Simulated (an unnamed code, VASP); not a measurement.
# Al5As: VASP beside the unnamed code

```
Al As
1.0
     4.31696    0.00000    0.00000
    -2.15848    3.73860    0.00000
     0.00000    0.00000   10.37653
Al As
5 1
Direct
  0.33333 0.66667 0.00000
  0.33333 0.66667 0.24437
  0.33333 0.66667 0.75563
  0.66667 0.33333 0.00000
  0.33333 0.66667 0.50000
  0.66667 0.33333 0.50000
```

Alike in both runs: functional PBE; k mesh 6 × 6 × 4; occupations gaussian, width 0.1 eV; no spin polarisation.

The unnamed code relaxed the structure, and its values are those at the end. VASP's run is a single point on that final structure, the one shown.

|  | VASP | unnamed code |
| --- | --- | --- |
| version | VASP 6.6.1 | unnamed code |
| potentials or method | VASP PAW PBE potentials, release 64 (Al, As) | scalar-relativistic, plane waves, PAW |
| plane-wave cutoff (eV) | 520 | 420 |
| valence electrons in the cell | 20 | 30 |

|  | VASP | unnamed code | unnamed code less VASP |
| --- | --- | --- | --- |
| gap on the k mesh at the Fermi level (eV) | none | none | - |
| pressure (GPa) | -0.1 | -0.1 | -0.01 |

A gap of «none» marks a metal or a gap that the smearing closes. VASP's potentials hold 20 valence electrons a cell and the unnamed code's 30, so a difference there can come from the potentials and not from the codes.

Cost of the runs:

- unnamed code: 90 s of wall time on 1 thread of an Arm Neoverse V1, started by `dft run input.yaml --threads 1 --pin off --max-ram 2560MiB --backend cpu --events-out ev --progress --plain --runs-dir out`.

Each run was timed once on a shared host, so it is rough. The unnamed code's time covers its whole relaxation, of 14 steps. The unnamed code was a development build.
